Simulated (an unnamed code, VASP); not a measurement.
**Li2O: VASP beside the unnamed code**

INCAR

```
ALGO = Normal
EDIFF = 1E-7
EDIFFG = -0.01
ENCUT = 750
GGA = PE
GGA_COMPAT = F
IBRION = 2
ISIF = 3
ISMEAR = 0
LASPH = T
LCHARG = F
LREAL = F
LWAVE = F
NELM = 120
NELMIN = 4
NSW = 80
PREC = Accurate
SIGMA = 0.02
```

The input KPOINTS:

```
k-points
0
Gamma
  8 8 8
```

The input POSCAR:

```
Li2O
1.0
    1.6385938189      0.9460425825      2.6756867216
   -1.6385938189      0.9460425825      2.6756867216
    0.0000000000     -1.8920851649      2.6756867216
Li O
2 1
Direct
    0.7499866482      0.7499866482      0.7499866482
    0.2500133518      0.2500133518      0.2500133518
    0.0000000000      0.0000000000      0.0000000000
```

Input for the unnamed code:

```yaml
crystal:
  lattice:
    - [1.6385938189, 0.9460425825, 2.6756867216]
    - [-1.6385938189, 0.9460425825, 2.6756867216]
    - [0.0, -1.8920851649, 2.6756867216]
  atoms:
    - { symbol: Li, position: [0.7499866482, 0.7499866482, 0.7499866482] }
    - { symbol: Li, position: [0.2500133518, 0.2500133518, 0.2500133518] }
    - { symbol: O, position: [0.0, 0.0, 0.0] }
basis:
  ecutwfc: 420
kpoints:
  mp_grid: { grid: [8, 8, 8] }
hamiltonian:
  xc: pbe
scf:
  occupations: { method: gaussian, width: 0.02 }
output:
  forces: true
  stress: true
  eigenvalues: true
relax:
  adjacent_minimum: "off"
  f_tol: 0.01
  max_steps: 60
  cell: { stress_tol: 0.1 }
```

Alike in both runs: task relaxation of cell and atoms; functional PBE; k mesh 8 × 8 × 8; occupations gaussian, width 0.02 eV; no spin polarisation.

```csv
,VASP,unnamed code
version,VASP 6.6.1,unnamed code
potentials or method,"VASP PAW PBE potentials, release 64 (Li_sv, O), cutoff 750 eV","scalar-relativistic, plane waves, PAW"
valence electrons in the cell,12,12
```

VASP gave:

```
gap on the k mesh at the Fermi level, each at its own relaxed structure (eV) : 4.98
relaxed volume (Å³/atom)                                                     : 8.21
relaxed cell length with the largest relative difference (Å)                 : 3.266
```

Which values does the unnamed code return?

gap on the k mesh at the Fermi level, each at its own relaxed structure (eV): 4.98; relaxed volume (Å³/atom): 8.25; relaxed cell length with the largest relative difference (Å): 3.272.

Run times:

- unnamed code: 4.8 s of wall time on 1 thread (processor not recorded), started by `dft run input.yaml --threads 1 --pin off --max-ram 1331MiB --backend cpu --events-out ev --progress --plain --runs-dir out`.

Each run was timed once on a shared host, so it is rough. The unnamed code's time covers its whole relaxation, of 4 steps. The unnamed code was a development build. These times show the scale of the cost.
